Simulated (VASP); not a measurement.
# MgO (Fm-3m) in VASP: notebook

MgO is run at these levels: PBE; tasks: vibrations by perturbation theory.

Everything below comes from runs of VASP 6.6.1. Logs are shortened: lines on timing, memory, paths and dates and some standing lists are left out, and cuts for length are marked.

### Step 1. The cell of the first run

The structure is cubic, space group Fm-3m (No. 225). The conventional cell has a = 4.194 Å, b = 4.194 Å, c = 4.194 Å, α = 90.00°, β = 90.00°, γ = 90.00°. Within 2.8 Å of Mg (site symmetry m-3m) lie 6 O at 2.10 Å. Within 2.8 Å of O (site symmetry m-3m) lie 6 Mg at 2.10 Å.

### Step 2. Vibrations by perturbation theory, PBE

File INCAR:

```
ALGO     = Normal         # electronic algorithm
EDIFF    = 1E-8           # SCF threshold, eV
ENCUT    = 600            # plane-wave cutoff, eV
GGA      = PE             # functional
GGA_COMPAT= F            
IBRION   = 8              # ionic algorithm
ISIF     = 2              # what is computed and relaxed
ISMEAR   = 0              # smearing method
LASPH    = T              # aspherical terms in the spheres
LCHARG   = F              # write CHGCAR
LEPSILON = T              # dielectric tensor by DFPT
LREAL    = F              # projectors in reciprocal space
LWAVE    = F              # write WAVECAR
NBANDS   = 11             # bands
NELM     = 120            # most SCF steps
NSW      = 1              # ionic steps
PREC     = Accurate       # precision mode
SIGMA    = 0.01           # smearing width, eV
```

File KPOINTS:

```
k-points
0
Gamma
  9 9 9
```

File POSCAR:

```
MgO
1.0
    0.0000000000      2.0970010000      2.0970010000
    2.0970010000      0.0000000000      2.0970010000
    2.0970010000      2.0970010000      0.0000000000
Mg O
1 1
Direct
    0.0000000000      0.0000000000      0.0000000000
    0.5000000000      0.5000000000      0.5000000000
```

Potentials or basis: VASP PAW PBE potentials, release 64 (Mg, O).

The run is started by

```bash
$ cat potpaw_PBE.64/Mg/POTCAR potpaw_PBE.64/O/POTCAR > POTCAR
$ mpirun -np 1 vasp_std > vasp.out
```

OUTCAR:

```text
EDIFF = 1E-8
   ENCUT = 600
   GGA = PE
   IBRION = 8
   ISIF = 2
   ISMEAR = 0
   LASPH = T
   LEPSILON = T
   LREAL = F
   NELM = 120
   NSW = 1
   PREC = Accurate

 ion  position               nearest neighbor table
   1  0.000  0.000  0.000-   2 2.10   2 2.10   2 2.10   2 2.10   2 2.10   2 2.10
   2  0.500  0.500  0.500-   1 2.10   1 2.10   1 2.10   1 2.10   1 2.10   1 2.10

  LATTYP: Found a face centered cubic cell.
 ALAT       =     4.1940020000

  Lattice vectors:

 A1 = (   0.0000000000,   2.0970010000,   2.0970010000)
 A2 = (   2.0970010000,   0.0000000000,   2.0970010000)
 A3 = (   2.0970010000,   2.0970010000,   0.0000000000)

Analysis of symmetry for initial positions (statically):
=====================================================================
 Subroutine PRICEL returns:
 Original cell was already a primitive cell.

 Routine SETGRP: Setting up the symmetry group for a
 face centered cubic supercell.

 Subroutine GETGRP returns: Found 48 space group operations
 (whereof 48 operations were pure point group operations)
 out of a pool of 48 trial point group operations.

The static configuration has the point symmetry O_h .

Analysis of symmetry for dynamics (positions and initial velocities):
=====================================================================
 Subroutine PRICEL returns:
 Original cell was already a primitive cell.

 Routine SETGRP: Setting up the symmetry group for a
 face centered cubic supercell.

 Subroutine GETGRP returns: Found 48 space group operations
 (whereof 48 operations were pure point group operations)
 out of a pool of 48 trial point group operations.

The dynamic configuration has the point symmetry O_h .

 Subroutine INISYM returns: Found 48 space group operations
 (whereof 48 operations are pure point group operations),
 and found     1 'primitive' translations

----------------------------------------------------------------------------------------

                                     Primitive cell

  volume of cell :      18.4428

  direct lattice vectors                    reciprocal lattice vectors
     0.000000000  2.097001000  2.097001000    -0.238435747  0.238435747  0.238435747
     2.097001000  0.000000000  2.097001000     0.238435747 -0.238435747  0.238435747
     2.097001000  2.097001000  0.000000000     0.238435747  0.238435747 -0.238435747

  length of vectors
     2.965607255  2.965607255  2.965607255     0.412982828  0.412982828  0.412982828

  position of ions in fractional coordinates (direct lattice)
     0.000000000  0.000000000  0.000000000
     0.500000000  0.500000000  0.500000000

  ion indices of the primitive-cell ions
   primitive index   ion index
                 1           1
                 2           2

----------------------------------------------------------------------------------------

 KPOINTS: k-points

Automatic generation of k-mesh.
 Grid dimensions read from file:
 generate k-points for:    9    9    9

 Generating k-lattice:

  Cartesian coordinates                     Fractional coordinates (reciprocal lattice)
    -0.026492861  0.026492861  0.026492861     0.111111111  0.000000000  0.000000000
     0.026492861 -0.026492861  0.026492861     0.000000000  0.111111111  0.000000000
     0.026492861  0.026492861 -0.026492861     0.000000000  0.000000000  0.111111111

  Length of vectors
     0.045886981  0.045886981  0.045886981

  Shift w.r.t. Gamma in fractional coordinates (k-lattice)
     0.000000000  0.000000000  0.000000000

 Subroutine IBZKPT returns following result:
 ===========================================

 Found     35 irreducible k-points:

[... 451 lines left out ...]
      0.00000      0.00000      0.00000         0.000000      0.000000      0.000000
      2.09700      2.09700      2.09700         0.000000      0.000000     -0.000000
 -----------------------------------------------------------------------------------
    total drift:                               -0.000000     -0.000000      0.000000

  FREE ENERGIE OF THE ION-ELECTRON SYSTEM (eV)
  ---------------------------------------------------
  free  energy   TOTEN  =       -11.9011410239 eV

  energy  without entropy=      -11.9011410239  energy(sigma->0) =      -11.90114102

 HEAD OF MICROSCOPIC STATIC DIELECTRIC TENSOR (INDEPENDENT PARTICLE, excluding Hartree and local field effects)
 ------------------------------------------------------
           3.178804     0.000000    -0.000000
           0.000000     3.178804     0.000000
          -0.000000     0.000000     3.178804
 ------------------------------------------------------

 Free energy of the ion-electron system (eV)
  ---------------------------------------------------
  ---------------------------------------------------
  free energy    TOTEN  =        -0.11894528 eV

  energy without entropy =       -0.11894528

------------------------ aborting loop because EDIFF is reached ----------------------------------------

--------------------------------------- Ionic step        2  -------------------------------------------

------------------------ aborting loop because EDIFF is reached ----------------------------------------

--------------------------------------- Ionic step        3  -------------------------------------------

------------------------ aborting loop because EDIFF is reached ----------------------------------------

 PIEZOELECTRIC TENSOR FIELD DIRECTION 3  (e Angst)
 -----------------------------------------------------------------------------
    -0.00014  0.00000  0.00000           ( -0.00001  0.00000  0.00000)
     0.00000 -0.00014 -0.00000           (  0.00000 -0.00001  0.00000)
     0.00000  0.00000 -0.00019           (  0.00000  0.00000 -0.00001)

 PIEZOELECTRIC TENSOR FIELD DIRECTION 3  (C/m^2)
 -----------------------------------------------------------------------------
    -0.00012  0.00000  0.00000
     0.00000 -0.00012 -0.00000
     0.00000  0.00000 -0.00016

--------------------------------------- Ionic step        4  -------------------------------------------

------------------------ aborting loop because EDIFF is reached ----------------------------------------

[... ionic steps 5 to 6 ...]

--------------------------------------- Ionic step        7  -------------------------------------------

 Free energy of the ion-electron system (eV)
  ---------------------------------------------------
  ---------------------------------------------------
  free energy    TOTEN  =        -0.36042990 eV

  energy without entropy =       -0.36042990

------------------------ aborting loop because EDIFF is reached ----------------------------------------

 INTERNAL STRAIN TENSOR  FOR ION    2  DIRECTION 1   (eV/Angst):
 -----------------------------------------------------------------------------
    -0.00496  0.00000  0.00000
    -0.00000  0.00703  0.00000
     0.00000  0.00000  0.00703

 MACROSCOPIC STATIC DIELECTRIC TENSOR (including local field effects in DFT)
 ------------------------------------------------------
           3.116043    -0.000000     0.000000
          -0.000000     3.116043     0.000000
          -0.000000    -0.000000     3.116043
 ------------------------------------------------------

 PIEZOELECTRIC TENSOR (including local field effects)  for field in x, y, z        (e  Angst)
          XX          YY          ZZ          XY          YZ          ZX
  --------------------------------------------------------------------------------
  x     0.00000     0.00000     0.00000     0.00000     0.00000     0.00000
  y     0.00000     0.00000     0.00000     0.00000     0.00000     0.00000
  z     0.00000     0.00000     0.00000     0.00000     0.00000     0.00000

 PIEZOELECTRIC TENSOR (including local field effects)  for field in x, y, z        (C/m^2)
          XX          YY          ZZ          XY          YZ          ZX
  --------------------------------------------------------------------------------
  x     0.00000     0.00000     0.00000     0.00000     0.00000     0.00000
  y     0.00000     0.00000     0.00000     0.00000     0.00000     0.00000
  z     0.00000     0.00000     0.00000     0.00000     0.00000     0.00000

 BORN EFFECTIVE CHARGES (including local field effects) (in |e|, cummulative output)
 ---------------------------------------------------------------------------------
 ion    1
    1     1.96375     0.00000    -0.00000
    2     0.00000     1.96375     0.00000
    3     0.00000    -0.00000     1.96375
 ion    2
    1    -1.96375     0.00000     0.00000
    2    -0.00000    -1.96375     0.00000
    3     0.00000     0.00000    -1.96375

 INTERNAL STRAIN TENSOR FOR ION    2 for displacements in x,y,z  (eV/Angst):
          X           Y           Z          XY          YZ          ZX
  --------------------------------------------------------------------------------
  x     0.00000     0.00000     0.00000     0.00000     0.00000     0.00000
  y     0.00000     0.00000     0.00000     0.00000     0.00000     0.00000
  z     0.00000     0.00000     0.00000     0.00000     0.00000     0.00000

 SECOND DERIVATIVES (NOT SYMMETRIZED)
 ------------------------------------
               1X          1Y          1Z          2X          2Y          2Z
  1X    -5.884751    0.000000    0.000000    5.884751    0.000000    0.000000
  1Y     0.000000   -5.884751    0.000000    0.000000    5.884751    0.000000
  1Z     0.000000    0.000000   -5.884751    0.000000    0.000000    5.884751
  2X     5.897854    0.000000    0.000000   -5.897854    0.000000    0.000000
  2Y     0.000000    5.897854    0.000000    0.000000   -5.897854    0.000000
  2Z     0.000000    0.000000    5.897854    0.000000    0.000000   -5.897854

 Eigenvectors and eigenvalues of the dynamical matrix
 ----------------------------------------------------

   1 f  =   12.217373 THz    76.764021 2PiTHz  407.527712 cm-1    50.526974 meV
             X         Y         Z           dx          dy          dz
      0.000000  0.000000  0.000000    -0.629635    0.000000    0.000000
      2.097001  2.097001  2.097001     0.776891    0.000000    0.000000
[... 21 lines left out ...]
   6 f/i=    0.006646 THz     0.041758 2PiTHz    0.221686 cm-1     0.027486 meV
             X         Y         Z           dx          dy          dz
      0.000000  0.000000  0.000000     0.000000    0.000000    0.776891
      2.097001  2.097001  2.097001     0.000000    0.000000    0.629635

--------------------------------------------------------------------------------------------------------

 MACROSCOPIC STATIC DIELECTRIC TENSOR IONIC CONTRIBUTION
 ------------------------------------------------------
           6.422468     0.000000    -0.000000
           0.000000     6.422468    -0.000000
          -0.000000    -0.000000     6.422468
 ------------------------------------------------------

 ELASTIC MODULI CONTR FROM IONIC RELAXATION (kBar)
 Direction    XX          YY          ZZ          XY          YZ          ZX
 --------------------------------------------------------------------------------
 XX           0.0000      0.0000      0.0000      0.0000      0.0000      0.0000
 YY           0.0000      0.0000      0.0000      0.0000      0.0000      0.0000
 ZZ           0.0000      0.0000      0.0000      0.0000      0.0000      0.0000
 XY           0.0000      0.0000      0.0000      0.0000      0.0000      0.0000
 YZ           0.0000      0.0000      0.0000      0.0000      0.0000      0.0000
 ZX           0.0000      0.0000      0.0000      0.0000      0.0000      0.0000
 --------------------------------------------------------------------------------

 PIEZOELECTRIC TENSOR IONIC CONTR  for field in x, y, z        (C/m^2)
          XX          YY          ZZ          XY          YZ          ZX
  --------------------------------------------------------------------------------
  x     0.00000     0.00000     0.00000     0.00000     0.00000     0.00000
  y     0.00000     0.00000     0.00000     0.00000     0.00000     0.00000
  z     0.00000     0.00000     0.00000     0.00000     0.00000     0.00000
```

Run time: 2.1 min. Hardware: 1 thread of Intel Xeon 8481C, shared host; peak memory 0.19 GiB.

Results:

```yaml
Electronic_dielectric_tensor_diagonal: 3.12
Born_charges_mean_of_the_diagonal: Mg +1.96; O -1.96 e
Highest_phonon_frequency_at_Γ_LO-TO_splitting_left_out: 408 cm⁻¹
```

Phonon frequencies in cm⁻¹ (negative: imaginary):
```csv
q point,frequencies
"(0.000, 0.000, 0.000)",0 0 0 408 408 408
```

Electronic dielectric tensor:
```
3.12 0.00 0.00
0.00 3.12 0.00
0.00 0.00 3.12
```

Born effective charge tensors (e):
atom 1, Mg
```
1.96 0.00 0.00
0.00 1.96 0.00
0.00 0.00 1.96
```
atom 2, O
```
-1.96  0.00  0.00
 0.00 -1.96  0.00
 0.00  0.00 -1.96
```

Caveat: the cell stands under pressure or tension, which shifts response properties.

### Step 3. Vibrations by perturbation theory, PBE

File INCAR:

```
SYSTEM = MgO
ALGO = Normal ; EDIFF = 1E-8
ENCUT = 600 ; GGA = PE
GGA_COMPAT = .FALSE. ; IBRION = 8
ISIF = 2 ; ISMEAR = 0
LASPH = .TRUE. ; LCHARG = .FALSE.
LEPSILON = .TRUE. ; LREAL = .FALSE.
LWAVE = .FALSE. ; NELM = 120
NSW = 1 ; PREC = Accurate
SIGMA = 0.01
```

File KPOINTS:

```
k-points
0
G
  9 9 9
  0 0 0
```

POSCAR is that of step 2.

Potentials or basis: VASP PAW PBE potentials, release 64 (Mg, O).

The run is started by

```bash
$ cat potpaw_PBE.64/Mg/POTCAR potpaw_PBE.64/O/POTCAR > POTCAR
$ mpirun -np 1 vasp_std > vasp.out
```

OUTCAR:

```text
SYSTEM = MgO
   EDIFF = 1E-8
   ENCUT = 600
   GGA = PE
   IBRION = 8
   ISIF = 2
   ISMEAR = 0
   LASPH = .TRUE.
   LEPSILON = .TRUE.
   LREAL = .FALSE.
   NELM = 120
   NSW = 1
   PREC = Accurate

 ion  position               nearest neighbor table
   1  0.000  0.000  0.000-   2 2.10   2 2.10   2 2.10   2 2.10   2 2.10   2 2.10
   2  0.500  0.500  0.500-   1 2.10   1 2.10   1 2.10   1 2.10   1 2.10   1 2.10
[... 594 lines left out ...]
      0.000000  0.000000  0.000000    -0.629627    0.000000    0.000000
      2.097001  2.097001  2.097001     0.776897    0.000000    0.000000
[... 21 lines left out ...]
   6 f/i=    0.006777 THz     0.042582 2PiTHz    0.226059 cm-1     0.028028 meV
             X         Y         Z           dx          dy          dz
      0.000000  0.000000  0.000000     0.000000    0.000000    0.776897
      2.097001  2.097001  2.097001     0.000000    0.000000    0.629627

--------------------------------------------------------------------------------------------------------

 MACROSCOPIC STATIC DIELECTRIC TENSOR IONIC CONTRIBUTION
 ------------------------------------------------------
           6.422279    -0.000000    -0.000000
          -0.000000     6.422279    -0.000000
          -0.000000    -0.000000     6.422279
 ------------------------------------------------------

 ELASTIC MODULI CONTR FROM IONIC RELAXATION (kBar)
 Direction    XX          YY          ZZ          XY          YZ          ZX
 --------------------------------------------------------------------------------
 XX           0.0000      0.0000      0.0000      0.0000      0.0000      0.0000
 YY           0.0000      0.0000      0.0000      0.0000      0.0000      0.0000
 ZZ           0.0000      0.0000      0.0000      0.0000      0.0000      0.0000
 XY           0.0000      0.0000      0.0000      0.0000      0.0000      0.0000
 YZ           0.0000      0.0000      0.0000      0.0000      0.0000      0.0000
 ZX           0.0000      0.0000      0.0000      0.0000      0.0000      0.0000
 --------------------------------------------------------------------------------

 PIEZOELECTRIC TENSOR IONIC CONTR  for field in x, y, z        (C/m^2)
          XX          YY          ZZ          XY          YZ          ZX
  --------------------------------------------------------------------------------
  x     0.00000     0.00000     0.00000     0.00000     0.00000     0.00000
  y     0.00000     0.00000     0.00000     0.00000     0.00000     0.00000
  z     0.00000     0.00000     0.00000     0.00000     0.00000     0.00000
```

stdout:

```text
POSCAR found type information on POSCAR MgO
 POSCAR found :  2 types and       2 ions
 scaLAPACK will be used
 LDA part: xc-table for (Slater+PW92), standard interpolation
 POSCAR, INCAR and KPOINTS ok, starting setup
 FFT: planning ... GRIDC
 FFT: planning ... GRID_SOFT
 FFT: planning ... GRID
 WAVECAR not read
 entering main loop
[... 23 lines left out ...]
  Direction:   3
 dielectric tensor                  component  3 :     0.046     0.244     3.116
 Linear response DOF=           2
 Linear response progress:
 first order change of Fermi-energy   0.49931E-04
 force on displaced ion       1 direction 1 :  -5.885   0.000   0.000
 Born effective charge ion    1 direction 1 :   1.964   0.000   0.000
 Linear response progress:
 first order change of Fermi-energy   0.12205E-02
 force on displaced ion       2 direction 1 :  -5.898   0.000   0.000
 Born effective charge ion    2 direction 1 :  -1.964   0.000   0.000
 Born effective charges drift removed
 Linear response finished
```

It took 2.6 min on 1 thread of Intel Xeon 8481C, shared host; peak memory 0.18 GiB.

What came out:

```
Electronic dielectric tensor (diagonal)                 : 3.12
Born charges (mean of the diagonal)                     : Mg +1.96; O -1.96 e
Highest phonon frequency at Γ, LO-TO splitting left out : 408 cm⁻¹
```

Phonon frequencies in cm⁻¹ (negative: imaginary):
| q point | frequencies |
| --- | --- |
| (0.000, 0.000, 0.000) | 0 0 0 408 408 408 |

Electronic dielectric tensor:
```
3.12 0.00 0.00
0.00 3.12 0.00
0.00 0.00 3.12
```

Born effective charge tensors (e):
atom 1, Mg
```
1.96 0.00 0.00
0.00 1.96 0.00
0.00 0.00 1.96
```
atom 2, O
```
-1.96  0.00  0.00
 0.00 -1.96  0.00
 0.00  0.00 -1.96
```

Caveat: the cell stands under pressure or tension, which shifts response properties.
